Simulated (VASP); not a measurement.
Au: single point with PBEsol

The system is Au.

```
CELL_PARAMETERS angstrom
3.02944 0.00000 0.00000
-1.51472 2.62357 0.00000
0.00000 0.00000 9.77054
ATOMIC_POSITIONS crystal
Au 0.00000 0.00000 0.00000
Au 0.00000 0.00000 0.50000
Au 0.33333 0.66667 0.75000
Au 0.66667 0.33333 0.25000
```

This isn't the form of Au at room conditions, which is fcc.

| Item | Value |
| --- | --- |
| Program | VASP 6.6.1 |
| Task | single point |
| Functional | PBEsol |
| Potentials or basis | VASP PAW PBE potentials, release 64 (Au) |
| Cutoff | 500 eV |
| k mesh | 6 × 6 × 2 |
| Occupations | gaussian, width 0.1 eV |
| Spin | no spin polarisation |

- Pressure: -15.2 GPa
- Band gap on the k mesh: zero (bands 22 and 23 overlap by 4.38 eV)

Stress tensor (GPa, compression positive):
```
-14.37   0.00   0.00
  0.00 -14.37   0.00
  0.00   0.00 -16.74
```

Levels at points of the mesh, in eV from the Fermi level:
```
           k point  band 20  band 21  band 22  band 23  band 24  band 25
(0.00, 0.00, 0.00)    -2.24    -2.24    -1.75    -1.75    -0.19     2.72
(0.50, 0.00, 0.00)    -1.49    -0.03     0.76     0.98     1.27     3.06
(0.00, 0.00, 0.50)    -2.42    -1.96    -1.96    -1.96    -1.96     5.94
(0.50, 0.00, 0.50)    -1.55     0.45     0.45     1.20     1.20     3.90
```

Wall time 33 s on 1 thread of Intel Xeon 8481C, with other jobs on the host, peak memory 0.19 GiB.

Caveat: the k points lie up to 0.40 Å⁻¹ apart, too coarse for converged energies and pressures of a metal; the PAW data sets were made with another functional, which shifts forces and pressure a little; spin-orbit coupling is left out, which moves the levels of the heavy elements.
